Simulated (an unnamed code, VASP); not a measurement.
**KCdCO3F in VASP and in the unnamed code**

```
K Cd C O F
1.0
     5.13044    0.00000    0.00000
    -2.56522    4.44309    0.00000
     0.00000    0.00000    8.91204
K Cd C O F
2 2 2 6 2
Direct
  0.66667 0.33333 0.50000
  0.66667 0.33333 0.00000
  0.00000 0.00000 0.25000
  0.00000 0.00000 0.75000
  0.33333 0.66667 0.25000
  0.33333 0.66667 0.75000
  0.40620 0.94664 0.25000
  0.54044 0.59380 0.25000
  0.05336 0.45956 0.25000
  0.05336 0.59380 0.75000
  0.40620 0.45956 0.75000
  0.54044 0.94664 0.75000
  0.00000 0.00000 0.50000
  0.00000 0.00000 0.00000
```

Alike in both runs: functional PBEsol; k mesh 6 × 6 × 4; occupations fermi-dirac, width 0.02 eV; no spin polarisation.

The unnamed code relaxed the structure, and its values are those at the end. VASP's run is a single point on that final structure, the one shown.

```csv
,VASP,unnamed code
version,VASP 6.6.1,unnamed code
potentials or method,"VASP PAW PBE potentials, release 64 (K_sv, Cd, C, O, F)",PAW plane waves
plane-wave cutoff (eV),520,420
valence electrons in the cell,100,116
```

```csv
,VASP,unnamed code,unnamed code less VASP
gap on the k mesh at the Fermi level (eV),3.12,3.13,+0.013
pressure (GPa),0.9,0.0,-0.94
rms of the force components (eV/Å),0.103,0.001,-0.1018
```

VASP's potentials were made for PBE, not for PBEsol, and the unnamed code warns of the same on its side. VASP's potentials hold 100 valence electrons a cell and the unnamed code's 116, so a difference there can come from the potentials and not from the codes.

Cost of the runs:

|  | VASP | unnamed code |
| --- | --- | --- |
| wall time | not given | 14 s |
| run on | 1 core | 4 threads |
| processor | AMD EPYC 9R45 (Zen 5) | AMD EPYC 9R45 (Zen 5) |
| launch command | `mpirun -np 1 vasp_std > vasp.out` | `dft run input.yaml --threads 4 --pin off --max-ram 10240MiB --backend cpu --events-out ev --progress --plain --runs-dir out` |

Each run was timed once on a shared host, so it is rough. The unnamed code's time covers its whole relaxation, of 6 steps. The unnamed code was a development build. These times show the scale of the cost.
